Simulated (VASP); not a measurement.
# PtS2 in VASP: further runs

PtS2 is run at these levels: PBE+D3(BJ); tasks: single point.

All numbers are computed with VASP 6.6.1; they aren't measurements. Logs are shortened: lines on timing, memory, paths and dates and some standing lists are left out, and cuts for length are marked.

## Step 1: The cell of the first run

The cell holds a slab with vacuum, 6 atoms: a = 3.541 Å, b = 3.541 Å, c = 22.467 Å, α = 90.00°, β = 90.00°, γ = 120.00°.

## Step 2: Single point, PBE+D3(BJ)

Input file INCAR:

```
PREC = Accurate
ENCUT = 400
EDIFF = 1E-6
ISMEAR = 0
SIGMA = 0.05
LREAL = F
LASPH = T
NELM = 120
ALGO = Normal
ISIF = 2
LWAVE = F
LCHARG = F
LDIPOL = T
IDIPOL = 3
DIPOL = 0.5 0.5 0.416
GGA = PE
IVDW = 12
NBANDS = 31
GGA_COMPAT = F
NELMDL = -8
```

Input file KPOINTS:

```
regular mesh
0
Gamma
  9 9 1
```

Input file POSCAR:

```
PtS2
1.0
    3.5414386157      0.0000000000      0.0000000000
   -1.7707193078      3.0669758072      0.0000000000
    0.0000000000      0.0000000000     22.4671575440
S Pt
4 2
Direct
    0.6666666667      0.3333333333      0.2002923597
    0.3333333333      0.6666666667      0.3108349936
    0.3333333333      0.6666666667      0.5218096125
    0.0000000000      1.0000000000      0.6323522464
    0.0000000000      0.0000000000      0.2555636767
   -0.3333333333      0.3333333333      0.5770809295
```

Potentials or basis: VASP PAW PBE potentials, release 64 (S, Pt).

Run with:

```bash
$ cat potpaw_PBE.64/S/POTCAR potpaw_PBE.64/Pt/POTCAR > POTCAR
$ mpirun -np 1 vasp_std > vasp.out
```

OUTCAR:

```text
PREC = Accurate
   ENCUT = 400
   EDIFF = 1E-6
   ISMEAR = 0
   LREAL = F
   LASPH = T
   NELM = 120
   ISIF = 2
   GGA = PE
   IVDW = 12
   NELMDL = -8
 IVDW          = 12

 ion  position               nearest neighbor table
   1  0.667  0.333  0.200-   5 2.39   5 2.39   5 2.39
   2  0.333  0.667  0.311-   5 2.39   5 2.39   5 2.39
   3  0.333  0.667  0.522-   6 2.39   6 2.39   6 2.39
   4  0.000  0.000  0.632-   6 2.39   6 2.39   6 2.39
   5  0.000  0.000  0.256-   2 2.39   2 2.39   2 2.39   1 2.39   1 2.39   1 2.39
   6  0.667  0.333  0.577-   4 2.39   4 2.39   4 2.39   3 2.39   3 2.39   3 2.39

  LATTYP: Found a hexagonal cell.
 ALAT       =     3.5414386157
 C/A-ratio  =     6.3440765130

  Lattice vectors:

 A1 = (   3.5414386157,   0.0000000000,   0.0000000000)
 A2 = (  -1.7707193078,   3.0669758072,   0.0000000000)
 A3 = (   0.0000000000,   0.0000000000,  22.4671575440)

Analysis of symmetry for initial positions (statically):
=====================================================================
 Subroutine PRICEL returns:
 Original cell was already a primitive cell.

 Routine SETGRP: Setting up the symmetry group for a
 hexagonal supercell.

 Subroutine GETGRP returns: Found 12 space group operations
 (whereof  6 operations were pure point group operations)
 out of a pool of 24 trial point group operations.

The static configuration has the point symmetry C_3v.
 The point group associated with its full space group is D_3d.

Analysis of symmetry for dynamics (positions and initial velocities):
=====================================================================
 Subroutine PRICEL returns:
 Original cell was already a primitive cell.

 Routine SETGRP: Setting up the symmetry group for a
 hexagonal supercell.

 Subroutine GETGRP returns: Found 12 space group operations
 (whereof  6 operations were pure point group operations)
 out of a pool of 24 trial point group operations.

The dynamic configuration has the point symmetry C_3v.
 The point group associated with its full space group is D_3d.

 Subroutine INISYM returns: Found 12 space group operations
 (whereof  6 operations are pure point group operations),
 and found     1 'primitive' translations

----------------------------------------------------------------------------------------

                                     Primitive cell

  volume of cell :     244.0272

[... 84 lines left out ...]
   LREAL  =      F    real-space projection
[... 7 lines left out ...]
   TEBEG  =    0.0;   TEEND  =   0.0 temperature during run
   PSTRESS=    0.0 pullay stress
   NELECT =      44.0000    total number of electrons
   NUPDOWN=      -1.0000    fix difference up-down
   EMIN   =  10.00;   EMAX   =-10.00  energy-range for DOS
   EFERMI =   0.00;   METHOD = LEGACY
   ISMEAR =     0;   SIGMA  =   0.05  broadening in eV -4-tet -1-fermi 0-gaus
   EFERMI_NEDOS =   21; number of points for ismear=-14 and -15
   IALGO  =     38    algorithm
   IMIX   =      4    mixing-type and parameters
     AMIX     =   0.40;   BMIX     =  1.00
     AMIX_MAG =   1.60;   BMIX_MAG =  1.00
  volume/ion in A,a.u.               =      40.67       274.46
  Fermi-wavevector in a.u.,A,eV,Ry     =   0.924868  1.747747 11.638157  0.855380
  Thomas-Fermi vector in A             =   2.050660
   LORBIT       =      0    0 simple, 1 ext, 2 COOP (PROOUT), +10 PAW based schemes
   GGA     = PE    functional components
   LHFCALC =     F    Hartree Fock is set to
   AEXX    =    0.0000 exact exchange contribution
   IVDW    =    12    specifies the selected vdW correction
   LEPSILON=     F    determine dielectric tensor
   LRPA    =     F    only Hartree local field effects (RPA)
 non-spin polarized calculation
 Gauss-broadening in eV      SIGMA  =   0.05
  energy-cutoff  :      400.00
  volume of cell :      244.03
 maximum number of plane-waves:      4458
 NGX is ok and might be reduce to    24

 dipolmoment           0.000000      0.000000     -0.000002 electrons x Angstroem

 number of electron      43.9999985 magnetization

 dipolmoment           0.000000      0.000000      0.000075 electrons x Angstroem

 Free energy of the ion-electron system (eV)
  ---------------------------------------------------
  ext. energy  EPLUGINS =         0.00000000
  ---------------------------------------------------
  free energy    TOTEN  =       -30.90968151 eV

  energy without entropy =      -30.90968151  energy(sigma->0) =      -30.90968151

 E-fermi :  -0.5896     XC(G=0):  -5.5709

 val. band max:       -0.8307688128   @ k =   0.1111  -0.0000   0.0000
 cond. band min:       0.9295647504   @ k =   0.2222  -0.0000   0.0000
 fundamental gap:      1.7603335632
 Fermi energy:        -0.5895958200

 k-point     1 :       0.0000    0.0000    0.0000
  band No.  band energies     occupation
      1     -14.8694      2.00000
      2     -14.8667      2.00000
      3     -12.6674      2.00000
      4     -12.6596      2.00000
      5      -6.3779      2.00000
      6      -6.3779      2.00000
[... 397 lines left out ...]
     30       7.9819      0.00000
     31       7.9821      0.00000

------------------------ aborting loop because EDIFF is reached ----------------------------------------

 vacuum level on the upper side and lower side of the slab       (xc-potential included)        -0.106        -0.080

 Edisp (eV)   -1.75082

 E8    (eV) :    -0.7326

  FORCE on cell =-STRESS in cart. coord.  units (eV):
  Direction    XX          YY          ZZ          XY          YZ          ZX
  --------------------------------------------------------------------------------------
  -------------------------------------------------------------------------------------
  Total      -0.68787    -0.68787    -0.84436    -0.00000    -0.00000    -0.00000
  in kB      -4.51626    -4.51626    -5.54368    -0.00000    -0.00000    -0.00000
  external pressure =       -4.86 kB  Pullay stress =        0.00 kB

 VOLUME and BASIS-vectors are now :
 -----------------------------------------------------------------------------
  energy-cutoff  :      400.00
  volume of cell :      244.03
      direct lattice vectors                 reciprocal lattice vectors
     3.541438616  0.000000000  0.000000000     0.282371123  0.163027044  0.000000000
    -1.770719308  3.066975807  0.000000000     0.000000000  0.326054088  0.000000000
     0.000000000  0.000000000 22.467157544     0.000000000  0.000000000  0.044509413

 POSITION                                       TOTAL-FORCE (eV/Angst)
 -----------------------------------------------------------------------------------
      1.77072      1.02233      4.50000         0.000000      0.000000      0.037789
     -0.00000      2.04465      6.98358         0.000000      0.000000      0.003671
     -0.00000      2.04465     11.72358        -0.000000      0.000000     -0.003671
      0.00000      0.00000     14.20716         0.000000      0.000000     -0.037789
      0.00000      0.00000      5.74179         0.000000     -0.000000      0.023717
      1.77072      1.02233     12.96537        -0.000000      0.000000     -0.023717
 -----------------------------------------------------------------------------------
    total drift:                                0.000000     -0.000000      0.002445

  FREE ENERGIE OF THE ION-ELECTRON SYSTEM (eV)
  ---------------------------------------------------
  free  energy   TOTEN  =       -32.6604989697 eV

  energy  without entropy=      -32.6604989697  energy(sigma->0) =      -32.66049897

 vacuum level on the upper side and lower side of the slab         5.380         5.402
```

OSZICAR:

```text
N       E                     dE             d eps       ncg     rms          rms(c)
DAV:   1     0.268876652028E+03    0.26888E+03   -0.15652E+04   744   0.945E+02
DAV:   2    -0.934505970811E+01   -0.27822E+03   -0.26433E+03   962   0.209E+02
DAV:   3    -0.330344980047E+02   -0.23689E+02   -0.23181E+02   917   0.661E+01
[... 16 lines left out ...]
DAV:  20    -0.309111528326E+02    0.29221E-03   -0.76089E-05   898   0.371E-02    0.131E+00
DAV:  21    -0.309102495051E+02    0.90333E-03   -0.55461E-04   884   0.110E-01    0.859E-01
DAV:  22    -0.309096790015E+02    0.57050E-03   -0.70066E-04   884   0.128E-01    0.489E-01
DAV:  23    -0.309096806382E+02   -0.16367E-05   -0.32437E-05   898   0.296E-02    0.472E-01
DAV:  24    -0.309096815068E+02   -0.86853E-06   -0.44702E-07   634   0.368E-03
   1 F= -.32660499E+02 E0= -.32660499E+02  d E =-.188540E-12
```

stdout:

```text
POSCAR found type information on POSCAR S Pt
 POSCAR found :  2 types and       6 ions
 scaLAPACK will be used
 LDA part: xc-table for (Slater+PW92), standard interpolation
 POSCAR, INCAR and KPOINTS ok, starting setup
 FFT: planning ... GRIDC
 FFT: planning ... GRID_SOFT
 FFT: planning ... GRID
 WAVECAR not read
 entering main loop
```

It used 140 s of CPU time on 1 thread of Intel Xeon 8481C, with other jobs on the host.

What came out:

```
Free energy                : -32.6605 eV
Largest force              : 0.038 eV/Å
Band gap on the k mesh     : 1.76 eV (least direct gap 1.83 eV)
Dispersion energy per atom : -0.292 eV
```

Forces on the atoms (eV/Å):
```
S    0.000  0.000  0.038
S    0.000  0.000  0.004
S    0.000  0.000 -0.004
S    0.000  0.000 -0.038
Pt   0.000  0.000  0.024
Pt   0.000  0.000 -0.024
```

Caveat: three body term missing; spin-orbit coupling is left out, which moves the levels of the heavy elements.

## Step 3: Single point, PBE+D3(BJ)

Input file INCAR:

```
ALGO = Normal
DIPOL = 0.5 0.5 0.376
EDIFF = 1E-6
ENCUT = 520
GGA = PE
IDIPOL = 3
ISIF = 2
ISMEAR = 0
IVDW = 12
LASPH = T
LCHARG = F
LDIPOL = T
LREAL = F
LWAVE = F
NBANDS = 31
NELM = 80
PREC = Accurate
SIGMA = 0.05
```

Input file KPOINTS:

```
k-points
0
Gamma
  9 9 1
```

Input file POSCAR:

```
PtS2
1.0
    3.5414386157      0.0000000000      0.0000000000
   -1.7707193078      3.0669758072      0.0000000000
    0.0000000000      0.0000000000     22.4671575440
S Pt
4 2
Direct
    0.6666666667      0.3333333333      0.2002923597
    0.3333333333      0.6666666667      0.3108349936
    0.3333333333      0.6666666667      0.4416926686
    0.0000000000      1.0000000000      0.5522353026
    0.0000000000      0.0000000000      0.2555636767
   -0.3333333333      0.3333333333      0.4969639856
```

Potentials or basis: VASP PAW PBE potentials, release 64 (S, Pt).

Run with:

```bash
$ cat potpaw_PBE.64/S/POTCAR potpaw_PBE.64/Pt/POTCAR > POTCAR
$ mpirun -np 1 vasp_std > vasp.out
```

Wall time 2 min (1 thread of Intel Xeon Platinum 8488C (Sapphire Rapids), shared host); peak memory 0.39 GiB.

It converged, with:

| Property | Result |
| --- | --- |
| Free energy | -32.6282 eV |
| Largest force | 0.542 eV/Å |
| Band gap on the k mesh | 0.81 eV (least direct gap 0.99 eV) |
| Dispersion energy per atom | -0.331 eV |

Forces on the atoms (eV/Å):
```
S    0.000  0.000  0.036
S    0.000  0.000 -0.542
S    0.000  0.000  0.542
S    0.000  0.000 -0.036
Pt   0.000  0.000 -0.064
Pt   0.000  0.000  0.064
```

Levels at points of the mesh, in eV from the valence-band top:
| k point | band 19 | band 20 | band 21 | band 22 | band 23 | band 24 | band 25 | band 26 |
| --- | --- | --- | --- | --- | --- | --- | --- | --- |
| (0.00, 0.00, 0.00) | -1.15 | -0.98 | -0.98 | -0.43 | 2.29 | 2.29 | 2.55 | 2.55 |

Caveat: spin-orbit coupling is left out, which moves the levels of the heavy elements.

(Continued in part 2 of 2.)
